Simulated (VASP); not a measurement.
# Nd3BeCl (Pm-3m) in VASP: a series of runs

The runs below take Nd3BeCl through single point, relaxation of cell and atoms, with PBE.

All numbers are computed with VASP 6.6.1; they aren't measurements. Logs are shortened: lines on timing, memory, paths and dates and some standing lists are left out, and cuts for length are marked.

### 1 The cell of the first run

The structure is cubic, space group Pm-3m (No. 221). The conventional cell has a = 5.428 Å, b = 5.428 Å, c = 5.428 Å, α = 90.00°, β = 90.00°, γ = 90.00°. Nd (site symmetry 4/mmm) has 2 Be at 2.71 Å within 3.6 Å. Be (site symmetry m-3m) has 6 Nd at 2.71 Å within 3.6 Å. Within 5.0 Å of Cl (site symmetry m-3m) lie 12 Nd at 3.84 Å and 8 Be at 4.70 Å.

The cell was built from a structure type or drawn by symmetry, and may not be a known phase.

### 2 Single point, PBE

Input file INCAR:

```
ALGO = Normal ; EDIFF = 1E-6
ENCUT = 600 ; GGA = PE
GGA_COMPAT = False ; ISIF = 2
ISMEAR = 0 ; LASPH = True
LCHARG = True ; LELF = True
LMAXMIX = 6 ; LREAL = False
LVHAR = True ; LWAVE = False
NBANDS = 29 ; NELM = 200
PREC = Accurate ; SIGMA = 0.1
```

Input file KPOINTS:

```
k-points
0
Gamma
  8 8 8
```

Input file POSCAR:

```
Nd3BeCl
1.0
    5.4278425712      0.0000000000      0.0000000000
    0.0000000000      5.4278425712      0.0000000000
    0.0000000000      0.0000000000      5.4278425712
Nd Be Cl
3 1 1
Direct
    0.5000000000      0.0000000000      0.5000000000
    0.5000000000      0.5000000000      0.0000000000
    0.0000000000      0.5000000000      0.5000000000
    0.5000000000      0.5000000000      0.5000000000
    0.0000000000      0.0000000000      0.0000000000
```

Potentials or basis: VASP PAW PBE potentials, release 64 (Nd_3, Be, Cl), 4f in core.

Command:

```sh
$ cat potpaw_PBE.64/Nd_3/POTCAR potpaw_PBE.64/Be/POTCAR potpaw_PBE.64/Cl/POTCAR > POTCAR
$ mpirun -np 1 vasp_std > vasp.out
```

OUTCAR:

```text
EDIFF = 1E-6
   ENCUT = 600
   GGA = PE
   ISIF = 2
   ISMEAR = 0
   LASPH = True
   LREAL = False
   NELM = 200
   PREC = Accurate

 ion  position               nearest neighbor table
   1  0.500  0.000  0.500-   4 2.71   4 2.71
   2  0.500  0.500  0.000-   4 2.71   4 2.71
   3  0.000  0.500  0.500-   4 2.71   4 2.71
   4  0.500  0.500  0.500-   1 2.71   2 2.71   3 2.71   2 2.71   1 2.71   3 2.71
   5  0.000  0.000  0.000-

  LATTYP: Found a simple cubic cell.
 ALAT       =     5.4278425712

  Lattice vectors:

 A1 = (   5.4278425712,   0.0000000000,   0.0000000000)
 A2 = (   0.0000000000,   5.4278425712,   0.0000000000)
 A3 = (   0.0000000000,   0.0000000000,   5.4278425712)

Analysis of symmetry for initial positions (statically):
=====================================================================
 Subroutine PRICEL returns:
 Original cell was already a primitive cell.

 Routine SETGRP: Setting up the symmetry group for a
 simple cubic supercell.

 Subroutine GETGRP returns: Found 48 space group operations
 (whereof 48 operations were pure point group operations)
 out of a pool of 48 trial point group operations.

The static configuration has the point symmetry O_h .

Analysis of symmetry for dynamics (positions and initial velocities):
=====================================================================
 Subroutine PRICEL returns:
 Original cell was already a primitive cell.

 Routine SETGRP: Setting up the symmetry group for a
 simple cubic supercell.

 Subroutine GETGRP returns: Found 48 space group operations
 (whereof 48 operations were pure point group operations)
 out of a pool of 48 trial point group operations.

The dynamic configuration has the point symmetry O_h .

 Subroutine INISYM returns: Found 48 space group operations
 (whereof 48 operations are pure point group operations),
 and found     1 'primitive' translations

----------------------------------------------------------------------------------------

                                     Primitive cell

  volume of cell :     159.9122

  direct lattice vectors                    reciprocal lattice vectors
     5.427842571  0.000000000  0.000000000     0.184235262  0.000000000  0.000000000
     0.000000000  5.427842571  0.000000000     0.000000000  0.184235262  0.000000000
     0.000000000  0.000000000  5.427842571     0.000000000  0.000000000  0.184235262

  length of vectors
     5.427842571  5.427842571  5.427842571     0.184235262  0.184235262  0.184235262

  position of ions in fractional coordinates (direct lattice)
     0.500000000  0.000000000  0.500000000
     0.500000000  0.500000000  0.000000000
     0.000000000  0.500000000  0.500000000
     0.500000000  0.500000000  0.500000000
     0.000000000  0.000000000  0.000000000

  ion indices of the primitive-cell ions
   primitive index   ion index
                 1           1
                 2           2
                 3           3
                 4           4
                 5           5

----------------------------------------------------------------------------------------

 KPOINTS: k-points

Automatic generation of k-mesh.
 Grid dimensions read from file:
 generate k-points for:    8    8    8

 Generating k-lattice:

  Cartesian coordinates                     Fractional coordinates (reciprocal lattice)
     0.023029408  0.000000000  0.000000000     0.125000000  0.000000000  0.000000000
     0.000000000  0.023029408  0.000000000     0.000000000  0.125000000  0.000000000
     0.000000000  0.000000000  0.023029408     0.000000000  0.000000000  0.125000000

  Length of vectors
     0.023029408  0.023029408  0.023029408

  Shift w.r.t. Gamma in fractional coordinates (k-lattice)
     0.000000000  0.000000000  0.000000000

 Subroutine IBZKPT returns following result:
 ===========================================

 Found     35 irreducible k-points:

 Following reciprocal coordinates:
            Coordinates               Weight
  0.000000  0.000000  0.000000      1.000000
  0.125000  0.000000  0.000000      6.000000
  0.250000  0.000000  0.000000      6.000000
  0.375000  0.000000  0.000000      6.000000
  0.500000  0.000000  0.000000      3.000000
  0.125000  0.125000  0.000000     12.000000
[... 16 lines left out ...]
  0.375000  0.375000  0.125000     24.000000
  0.500000  0.375000  0.125000     24.000000
 [... further k-points ...]
   k-points           NKPTS =     35   k-points in BZ     NKDIM =     35   number of bands    NBANDS=     29
   number of dos      NEDOS =    301   number of ions     NIONS =      5
   total plane-waves  NPLWV = 110592
   dimension x,y,z NGX =    48 NGY =   48 NGZ =   48
   dimension x,y,z NGXF=    96 NGYF=   96 NGZF=   96
   ions per type =               3   1   1
   NGX,Y,Z   is equivalent  to a cutoff of  14.70, 14.70, 14.70 a.u.
   NGXF,Y,Z  is equivalent  to a cutoff of  29.40, 29.40, 29.40 a.u.
 SYSTEM =  unknown system
   PREC   = accura    normal or accurate (medium, high low for compatibility)
   ISTART =      0    job   : 0-new  1-cont  2-samecut
   ICHARG =      2    charge: 1-file 2-atom 10-const
   ISPIN  =      1    spin polarized calculation?
   LNONCOLLINEAR =      F non collinear calculations
   LSORBIT =      F    spin-orbit coupling
   LASPH  =      T    aspherical Exc in radial PAW
   ENCUT  =  600.0 eV  44.10 Ry    6.64 a.u.  10.84 10.84 10.84*2*pi/ulx,y,z
   NELM   =    200;   NELMIN=  2; NELMDL= -5     # of ELM steps
   EDIFF  = 0.1E-05   stopping-criterion for ELM
   LREAL  =      F    real-space projection
   EDIFFG = 0.1E-04   stopping-criterion for IOM
   NSW    =      0    number of steps for IOM
   IBRION =     -1    ionic relax: 0-MD 1-quasi-New 2-CG
   NFREE  =      0    steps in history (QN), initial steepest desc. (CG)
   ISIF   =      2    stress and relaxation
   ISYM   =      2    0-nonsym 1-usesym 2-fastsym
   POTIM  = 0.5000    time-step for ionic-motion
   TEBEG  =    0.0;   TEEND  =   0.0 temperature during run
   PSTRESS=    0.0 pullay stress
   NELECT =      42.0000    total number of electrons
   NUPDOWN=      -1.0000    fix difference up-down
   EMIN   =  10.00;   EMAX   =-10.00  energy-range for DOS
   EFERMI =   0.00;   METHOD = LEGACY
   ISMEAR =     0;   SIGMA  =   0.10  broadening in eV -4-tet -1-fermi 0-gaus
   EFERMI_NEDOS =   21; number of points for ismear=-14 and -15
   IALGO  =     38    algorithm
   IMIX   =      4    mixing-type and parameters
     AMIX     =   0.40;   BMIX     =  1.00
     AMIX_MAG =   1.60;   BMIX_MAG =  1.00
  volume/ion in A,a.u.               =      31.98       215.83
  Fermi-wavevector in a.u.,A,eV,Ry     =   1.048409  1.981205 14.954995  1.099161
  Thomas-Fermi vector in A             =   2.183329
   LORBIT       =      0    0 simple, 1 ext, 2 COOP (PROOUT), +10 PAW based schemes
   GGA     = PE    functional components
   LHFCALC =     F    Hartree Fock is set to
   AEXX    =    0.0000 exact exchange contribution
   IVDW    =     0    specifies the selected vdW correction
   LEPSILON=     F    determine dielectric tensor
   LRPA    =     F    only Hartree local field effects (RPA)
 non-spin polarized calculation
 Gauss-broadening in eV      SIGMA  =   0.10
  energy-cutoff  :      600.00
  volume of cell :      159.91
 maximum number of plane-waves:      5400
 NGX is ok and might be reduce to    48
   NGX = 21   NGY = 21   NGZ = 21

 number of electron      42.0000002 magnetization

 Free energy of the ion-electron system (eV)
  ---------------------------------------------------
  ext. energy  EPLUGINS =         0.00000000
  ---------------------------------------------------
  free energy    TOTEN  =       -19.36358737 eV

  energy without entropy =      -19.33307699  energy(sigma->0) =      -19.34833218

 E-fermi :   3.0231     XC(G=0):  -8.8478

 val. band max:        3.0189484198   @ k =   0.2500   0.2500   0.0000
 cond. band min:       3.0267657051   @ k =   0.3750   0.0000   0.0000
 fundamental gap:      0.0078172853
 Fermi energy:         3.0230566187

 k-point     1 :       0.0000    0.0000    0.0000
  band No.  band energies     occupation
      1     -35.3098      2.00000
      2     -35.2393      2.00000
      3     -35.2393      2.00000
      4     -16.6605      2.00000
      5     -16.6605      2.00000
      6     -16.6605      2.00000
[... 21 lines left out ...]
     28       5.3024      0.00000
     29       5.3024      0.00000

 k-point     2 :       0.1250    0.0000    0.0000
  band No.  band energies     occupation
      1     -35.3074      2.00000
      2     -35.2417      2.00000
      3     -35.2393      2.00000
      4     -16.6511      2.00000
      5     -16.6511      2.00000
      6     -16.6482      2.00000
[... 21 lines left out ...]
     28       5.4058      0.00000
     29       5.4058      0.00000

 k-point     3 :       0.2500    0.0000    0.0000
  band No.  band energies     occupation
      1     -35.3008      2.00000
      2     -35.2483      2.00000
      3     -35.2392      2.00000
      4     -16.6256      2.00000
      5     -16.6256      2.00000
      6     -16.6151      2.00000
[... 21 lines left out ...]
     28       5.5863      0.00000
     29       5.5863      0.00000

 k-point     4 :       0.3750    0.0000    0.0000
  band No.  band energies     occupation
      1     -35.2919      2.00000
      2     -35.2574      2.00000
      3     -35.2392      2.00000
      4     -16.5930      2.00000
      5     -16.5930      2.00000
      6     -16.5744      2.00000
[... 597 lines left out ...]
     28       4.6802      0.00000
     29       4.9745      0.00000

 k-point    23 :       0.3750    0.3750    0.1250
  band No.  band energies     occupation
      1     -35.2764      2.00000
      2     -35.2594      2.00000
      3     -35.2526      2.00000
      4     -16.6799      2.00000
      5     -16.5997      2.00000
      6     -16.5716      2.00000
[... 21 lines left out ...]
     28       4.7959      0.00000
     29       5.0447      0.00000

 k-point    24 :       0.5000    0.3750    0.1250
  band No.  band energies     occupation
      1     -35.2711      2.00000
      2     -35.2628      2.00000
      3     -35.2544      2.00000
      4     -16.6884      2.00000
      5     -16.5908      2.00000
      6     -16.5764      2.00000
[... 21 lines left out ...]
     28       4.7276      0.00000
     29       4.8214      0.00000

 [... further k-points ...]

------------------------ aborting loop because EDIFF is reached ----------------------------------------

  FORCE on cell =-STRESS in cart. coord.  units (eV):
  Direction    XX          YY          ZZ          XY          YZ          ZX
  --------------------------------------------------------------------------------------
  -------------------------------------------------------------------------------------
  Total        0.1236569      0.1236569      0.1236569      0.0000000     -0.0000000      0.0000000
  in kB        1.2389310      1.2389310      1.2389310      0.0000000     -0.0000000      0.0000000
  external PRESSURE =       1.2389310 kB  Pullay stress =       0.0000000 kB

 VOLUME and BASIS-vectors are now :
 -----------------------------------------------------------------------------
  energy-cutoff  :      600.00
  volume of cell :      159.91
      direct lattice vectors                 reciprocal lattice vectors
     5.427842571  0.000000000  0.000000000     0.184235262  0.000000000  0.000000000
     0.000000000  5.427842571  0.000000000     0.000000000  0.184235262  0.000000000
     0.000000000  0.000000000  5.427842571     0.000000000  0.000000000  0.184235262

 POSITION                                       TOTAL-FORCE (eV/Angst)
 -----------------------------------------------------------------------------------
      2.71392      0.00000      2.71392         0.000000      0.000000      0.000000
      2.71392      2.71392      0.00000         0.000000      0.000000      0.000000
      0.00000      2.71392      2.71392         0.000000      0.000000      0.000000
      2.71392      2.71392      2.71392         0.000000      0.000000      0.000000
      0.00000      0.00000      0.00000         0.000000      0.000000      0.000000
 -----------------------------------------------------------------------------------
    total drift:                                0.000000      0.000000     -0.000000

  FREE ENERGIE OF THE ION-ELECTRON SYSTEM (eV)
  ---------------------------------------------------
  free  energy   TOTEN  =       -19.3635873747 eV

  energy  without entropy=      -19.3330769872  energy(sigma->0) =      -19.34833218
```

Wall time 1.9 min (1 thread of Intel Xeon 6975P-C (Granite Rapids), shared host); peak memory 0.44 GiB.

Results:

* Free energy: -19.3636 eV
* Pressure: 0.1 GPa
* Band gap on the k mesh: zero (bands 21 and 22 overlap by 1.43 eV)

Caveat: spin-orbit coupling is left out, which moves the levels of the heavy elements; the 4f electrons are frozen in the core, so they carry no moment and show no levels; the run has no spin polarisation.

(Continued in part 2 of 2.)
